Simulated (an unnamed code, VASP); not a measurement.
**AlP: VASP beside the unnamed code**

```
CELL_PARAMETERS angstrom
0.00000 2.70721 2.70721
2.70721 0.00000 2.70721
2.70721 2.70721 0.00000
ATOMIC_POSITIONS crystal
P 0.75000 0.75000 0.75000
Al 0.00000 0.00000 0.00000
```

Alike in both runs: task single point; functional PBEsol; k mesh 8 × 8 × 8; occupations fermi-dirac, width 0.05 eV; no spin polarisation.

|  | VASP | unnamed code |
| --- | --- | --- |
| version | VASP 6.6.1 | unnamed code |
| potentials or method | VASP PAW PBE potentials, release 64 (P, Al) | unnamed-code PAW |
| plane-wave cutoff (eV) | 500 | 420 |
| valence electrons in the cell | 8 | 8 |

VASP gave:

* gap on the k mesh at the Fermi level (eV): 1.39
* least direct gap on the mesh (eV): 3.42
* pressure (GPa): 2.9

Problem. What did the unnamed code give for the same quantities?

Solution. gap on the k mesh at the Fermi level (eV): 1.39; least direct gap on the mesh (eV): 3.41; pressure (GPa): 2.9.

VASP's potentials were made for PBE, not for PBEsol.

Time and hardware:

|  | VASP | unnamed code |
| --- | --- | --- |
| wall time | not given | 1.3 s |
| run on | 1 core | 1 thread |
| processor | Intel Xeon 6975P-C | Intel Xeon at 2.3 GHz |
| launch command | `mpirun -np 1 vasp_std > vasp.out` | `dft run input.yaml --threads 1 --pin off --max-ram 3584MiB --backend cpu --events-out ev --progress --plain --runs-dir out` |

Each time is that of a single run on a shared host, so it is rough. A run may also have computed things that aren't shown. The unnamed code was a development build.
